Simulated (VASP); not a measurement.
# Mn2ZnAs2 in VASP: further runs

The runs below take Mn2ZnAs2 through single point, with PBE, LDA.

All numbers are computed with VASP 6.6.1; they aren't measurements. Logs are shortened: lines on timing, memory, paths and dates and some standing lists are left out, and cuts for length are marked.

## Step 1: The cell of the first run

The typed cell holds 5 atoms: a = 4.155 Å, b = 4.155 Å, c = 6.662 Å, α = 90.00°, β = 90.00°, γ = 120.00°.

## Step 2: Single point, PBE

File INCAR:

```
SYSTEM = Mn2ZnAs2
ALGO = Normal
EDIFF = 1E-6
ENCUT = 520
GGA = PE
ISIF = 2
ISMEAR = 0
LASPH = .TRUE.
LCHARG = .TRUE.
LELF = .TRUE.
LREAL = .FALSE.
LVHAR = .TRUE.
LWAVE = .FALSE.
NBANDS = 32
NELM = 80
PREC = Accurate
SIGMA = 0.059
```

File KPOINTS:

```
k-points
0
G
  5 5 3
  0 0 0
```

File POSCAR:

```
Mn2ZnAs2
1.0
    4.1552510000      0.0000000000      0.0000000000
   -2.0776250000      3.5985540000      0.0000000000
    0.0000000000      0.0000000000      6.6621870000
Mn As Zn
2 2 1
Direct
    0.3333000000      0.6667000000      0.3694400000
    0.6667000000      0.3333000000      0.6305600000
    0.3333000000      0.6667000000      0.7679300000
    0.6667000000      0.3333000000      0.2320700000
    0.0000000000      0.0000000000      0.0000000000
```

Potentials or basis: VASP PAW PBE potentials, release 64 (Mn_pv, As, Zn).

Launch:

```
> cat potpaw_PBE.64/Mn_pv/POTCAR potpaw_PBE.64/As/POTCAR potpaw_PBE.64/Zn/POTCAR > POTCAR
> mpirun -np 1 vasp_std > vasp.out
```

OUTCAR:

```text
SYSTEM = Mn2ZnAs2
   EDIFF = 1E-6
   ENCUT = 520
   GGA = PE
   ISIF = 2
   ISMEAR = 0
   LASPH = .TRUE.
   LREAL = .FALSE.
   NELM = 80
   PREC = Accurate

 ion  position               nearest neighbor table
   1  0.333  0.667  0.369-   4 2.57   4 2.57   4 2.57   3 2.65   2 2.96   2 2.96   2 2.96
   2  0.667  0.333  0.631-   3 2.57   3 2.57   3 2.57   4 2.65   1 2.96   1 2.96   1 2.96
   3  0.333  0.667  0.768-   2 2.57   2 2.57   2 2.57   1 2.65   5 2.85   5 2.85   5 2.85
   4  0.667  0.333  0.232-   1 2.57   1 2.57   1 2.57   2 2.65   5 2.85   5 2.85   5 2.85
   5  0.000  0.000  0.000-   3 2.85   4 2.85   4 2.85   3 2.85   4 2.85   3 2.85

  LATTYP: Found a hexagonal cell.
 ALAT       =     4.1552510000
 C/A-ratio  =     1.6033175854

  Lattice vectors:

 A1 = (   4.1552510000,   0.0000000000,   0.0000000000)
 A2 = (  -2.0776250000,   3.5985540000,   0.0000000000)
 A3 = (   0.0000000000,   0.0000000000,   6.6621870000)

Analysis of symmetry for initial positions (statically):
=====================================================================
 Subroutine PRICEL returns:
 Original cell was already a primitive cell.

 Routine SETGRP: Setting up the symmetry group for a
 hexagonal supercell.

 Subroutine GETGRP returns: Found  4 space group operations
 (whereof  4 operations were pure point group operations)
 out of a pool of 24 trial point group operations.

The static configuration has the point symmetry C_2h.

Analysis of symmetry for dynamics (positions and initial velocities):
=====================================================================
 Subroutine PRICEL returns:
 Original cell was already a primitive cell.

 Routine SETGRP: Setting up the symmetry group for a
 hexagonal supercell.

 Subroutine GETGRP returns: Found  4 space group operations
 (whereof  4 operations were pure point group operations)
 out of a pool of 24 trial point group operations.

The dynamic configuration has the point symmetry C_2h.

 Subroutine INISYM returns: Found  4 space group operations
 (whereof  4 operations are pure point group operations),
 and found     1 'primitive' translations

----------------------------------------------------------------------------------------

                                     Primitive cell

  volume of cell :      99.6190

  direct lattice vectors                    reciprocal lattice vectors
     4.155251000  0.000000000  0.000000000     0.240659349  0.138944665  0.000000000
    -2.077625000  3.598554000  0.000000000     0.000000000  0.277889397  0.000000000
     0.000000000  0.000000000  6.662187000     0.000000000  0.000000000  0.150100860

  length of vectors
     4.155251000  4.155251681  6.662187000     0.277889442  0.277889397  0.150100860

  position of ions in fractional coordinates (direct lattice)
     0.333300000  0.666700000  0.369440000
     0.666700000  0.333300000  0.630560000
     0.333300000  0.666700000  0.767930000
     0.666700000  0.333300000  0.232070000
     0.000000000  0.000000000  0.000000000

  ion indices of the primitive-cell ions
   primitive index   ion index
                 1           1
                 2           2
                 3           3
                 4           4
                 5           5

----------------------------------------------------------------------------------------

 KPOINTS: k-points

Automatic generation of k-mesh.
 Grid dimensions read from file:
 generate k-points for:    5    5    3

 Generating k-lattice:

  Cartesian coordinates                     Fractional coordinates (reciprocal lattice)
     0.048131870  0.027788933  0.000000000     0.200000000  0.000000000  0.000000000
     0.000000000  0.055577879  0.000000000     0.000000000  0.200000000  0.000000000
     0.000000000  0.000000000  0.050033620     0.000000000  0.000000000  0.333333333

  Length of vectors
     0.055577888  0.055577879  0.050033620

  Shift w.r.t. Gamma in fractional coordinates (k-lattice)
     0.000000000  0.000000000  0.000000000

 Subroutine IBZKPT returns following result:
 ===========================================

 Found     24 irreducible k-points:

 Following reciprocal coordinates:
            Coordinates               Weight
  0.000000  0.000000  0.000000      1.000000
  0.200000  0.000000  0.000000      4.000000
 -0.200000  0.200000  0.000000      2.000000
  0.400000  0.000000  0.000000      4.000000
 -0.400000  0.400000  0.000000      2.000000
  0.200000  0.200000  0.000000      2.000000
[... 16 lines left out ...]
  0.400000  0.400000  0.333333      4.000000
 -0.400000 -0.200000  0.333333      4.000000
   k-points           NKPTS =     24   k-points in BZ     NKDIM =     24   number of bands    NBANDS=     32
   number of dos      NEDOS =    301   number of ions     NIONS =      5
   total plane-waves  NPLWV =  51200
   dimension x,y,z NGX =    32 NGY =   32 NGZ =   50
   dimension x,y,z NGXF=    64 NGYF=   64 NGZF=  100
   ions per type =               2   2   1
   NGX,Y,Z   is equivalent  to a cutoff of  12.80, 12.80, 12.48 a.u.
   NGXF,Y,Z  is equivalent  to a cutoff of  25.61, 25.61, 24.95 a.u.
 SYSTEM =  Mn2ZnAs2
   PREC   = accura    normal or accurate (medium, high low for compatibility)
   ISTART =      0    job   : 0-new  1-cont  2-samecut
   ICHARG =      2    charge: 1-file 2-atom 10-const
   ISPIN  =      1    spin polarized calculation?
   LNONCOLLINEAR =      F non collinear calculations
   LSORBIT =      F    spin-orbit coupling
   LASPH  =      T    aspherical Exc in radial PAW
   ENCUT  =  520.0 eV  38.22 Ry    6.18 a.u.   7.73  7.73 12.39*2*pi/ulx,y,z
   NELM   =     80;   NELMIN=  2; NELMDL= -5     # of ELM steps
   EDIFF  = 0.1E-05   stopping-criterion for ELM
   LREAL  =      F    real-space projection
   EDIFFG = 0.1E-04   stopping-criterion for IOM
   NSW    =      0    number of steps for IOM
   IBRION =     -1    ionic relax: 0-MD 1-quasi-New 2-CG
   NFREE  =      0    steps in history (QN), initial steepest desc. (CG)
   ISIF   =      2    stress and relaxation
   ISYM   =      2    0-nonsym 1-usesym 2-fastsym
   POTIM  = 0.5000    time-step for ionic-motion
   TEBEG  =    0.0;   TEEND  =   0.0 temperature during run
   PSTRESS=    0.0 pullay stress
   NELECT =      48.0000    total number of electrons
   NUPDOWN=      -1.0000    fix difference up-down
   EMIN   =  10.00;   EMAX   =-10.00  energy-range for DOS
   EFERMI =   0.00;   METHOD = LEGACY
   ISMEAR =     0;   SIGMA  =   0.06  broadening in eV -4-tet -1-fermi 0-gaus
   EFERMI_NEDOS =   21; number of points for ismear=-14 and -15
   IALGO  =     38    algorithm
   IMIX   =      4    mixing-type and parameters
     AMIX     =   0.40;   BMIX     =  1.00
     AMIX_MAG =   1.60;   BMIX_MAG =  1.00
  volume/ion in A,a.u.               =      19.92       134.45
  Fermi-wavevector in a.u.,A,eV,Ry     =   1.283437  2.425344 22.411658  1.647210
  Thomas-Fermi vector in A             =   2.415690
   LORBIT       =      0    0 simple, 1 ext, 2 COOP (PROOUT), +10 PAW based schemes
   GGA     = PE    functional components
   LHFCALC =     F    Hartree Fock is set to
   AEXX    =    0.0000 exact exchange contribution
   IVDW    =     0    specifies the selected vdW correction
   LEPSILON=     F    determine dielectric tensor
   LRPA    =     F    only Hartree local field effects (RPA)
 non-spin polarized calculation
 Gauss-broadening in eV      SIGMA  =   0.06
  energy-cutoff  :      520.00
  volume of cell :       99.62
 maximum number of plane-waves:      2707
   NGX = 15   NGY = 15   NGZ = 25

 number of electron      48.0000015 magnetization

 Free energy of the ion-electron system (eV)
  ---------------------------------------------------
  ext. energy  EPLUGINS =         0.00000000
  ---------------------------------------------------
  free energy    TOTEN  =       -25.64577912 eV

  energy without entropy =      -25.61991265  energy(sigma->0) =      -25.63284589

 E-fermi :   4.1710     XC(G=0): -10.3317

 val. band max:        4.1685429721   @ k =   0.0000   0.2000   0.3333
 cond. band min:       4.1811256067   @ k =   0.0000   0.0000   0.0000
 fundamental gap:      0.0125826346
 Fermi energy:         4.1709785603

 k-point     1 :       0.0000    0.0000    0.0000
  band No.  band energies     occupation
      1     -43.5904      2.00000
      2     -43.5904      2.00000
      3     -43.5651      2.00000
      4     -43.5651      2.00000
      5     -43.5033      2.00000
      6     -43.4773      2.00000
[... 24 lines left out ...]
     31       7.2309      0.00000
     32       9.2027      0.00000

 k-point     2 :       0.2000    0.0000    0.0000
  band No.  band energies     occupation
      1     -43.5916      2.00000
      2     -43.5902      2.00000
      3     -43.5687      2.00000
      4     -43.5643      2.00000
      5     -43.4996      2.00000
      6     -43.4785      2.00000
[... 24 lines left out ...]
     31       7.4519      0.00000
     32       8.6499      0.00000

 k-point     3 :      -0.2000    0.2000    0.0000
  band No.  band energies     occupation
      1     -43.5916      2.00000
      2     -43.5902      2.00000
      3     -43.5688      2.00000
      4     -43.5643      2.00000
      5     -43.4996      2.00000
      6     -43.4785      2.00000
[... 24 lines left out ...]
     31       7.4518      0.00000
     32       8.6499      0.00000

 k-point     4 :       0.4000    0.0000    0.0000
  band No.  band energies     occupation
      1     -43.5933      2.00000
      2     -43.5894      2.00000
      3     -43.5748      2.00000
      4     -43.5630      2.00000
      5     -43.4927      2.00000
      6     -43.4819      2.00000
[... 654 lines left out ...]
     31       8.3533      0.00000
     32       8.7823      0.00000

 k-point    23 :       0.4000    0.4000    0.3333
  band No.  band energies     occupation
      1     -43.5949      2.00000
      2     -43.5860      2.00000
      3     -43.5789      2.00000
      4     -43.5623      2.00000
      5     -43.4892      2.00000
      6     -43.4843      2.00000
[... 24 lines left out ...]
     31       8.3532      0.00000
     32       8.7823      0.00000

 k-point    24 :      -0.4000   -0.2000    0.3333
  band No.  band energies     occupation
      1     -43.5949      2.00000
      2     -43.5861      2.00000
      3     -43.5788      2.00000
      4     -43.5623      2.00000
      5     -43.4893      2.00000
      6     -43.4843      2.00000
[... 24 lines left out ...]
     31       8.3532      0.00000
     32       8.7820      0.00000

------------------------ aborting loop because EDIFF is reached ----------------------------------------

  FORCE on cell =-STRESS in cart. coord.  units (eV):
  Direction    XX          YY          ZZ          XY          YZ          ZX
  --------------------------------------------------------------------------------------
  -------------------------------------------------------------------------------------
  Total      -10.1287899    -10.1276083    -11.9769280      0.0010271     -0.0011373      0.0019698
  in kB     -162.9018591   -162.8828551   -192.6255604      0.0165196     -0.0182917      0.0316803
  external PRESSURE =    -172.8034248 kB  Pullay stress =       0.0000000 kB

 VOLUME and BASIS-vectors are now :
 -----------------------------------------------------------------------------
  energy-cutoff  :      520.00
  volume of cell :       99.62
      direct lattice vectors                 reciprocal lattice vectors
     4.155251000  0.000000000  0.000000000     0.240659349  0.138944665  0.000000000
    -2.077625000  3.598554000  0.000000000     0.000000000  0.277889397  0.000000000
     0.000000000  0.000000000  6.662187000     0.000000000  0.000000000  0.150100860

 POSITION                                       TOTAL-FORCE (eV/Angst)
 -----------------------------------------------------------------------------------
     -0.00021      2.39916      2.46128         0.001446     -0.000835      0.919249
      2.07783      1.19940      4.20091        -0.001446      0.000835     -0.919249
     -0.00021      2.39916      5.11609         0.001237     -0.000714     -2.040465
      2.07783      1.19940      1.54609        -0.001237      0.000714      2.040465
      0.00000      0.00000      0.00000         0.000000      0.000000      0.000000
 -----------------------------------------------------------------------------------
    total drift:                               -0.000000      0.000000      0.000000

  FREE ENERGIE OF THE ION-ELECTRON SYSTEM (eV)
  ---------------------------------------------------
  free  energy   TOTEN  =       -25.6457791169 eV

  energy  without entropy=      -25.6199126545  energy(sigma->0) =      -25.63284589
```

Wall time 2.2 min (1 thread of Intel Xeon 8259CL, shared host); peak memory 0.26 GiB.

What came out:

| Item | Value |
| --- | --- |
| Free energy | -25.6458 eV |
| Pressure | -17.3 GPa |
| Largest force | 2.040 eV/Å |
| Band gap on the k mesh | zero (bands 24 and 25 overlap by 0.17 eV) |

Forces on the atoms (eV/Å):
```
Mn   0.001 -0.001  0.919
Mn  -0.001  0.001 -0.919
As   0.001 -0.001 -2.040
As  -0.001  0.001  2.040
Zn   0.000  0.000  0.000
```

Caveat: the cell stands under tension; the run has no spin polarisation; forces of over 1 eV/Å act on the atoms, so gaps and moduli don't describe the material at rest.

[end of part 1 of 2]
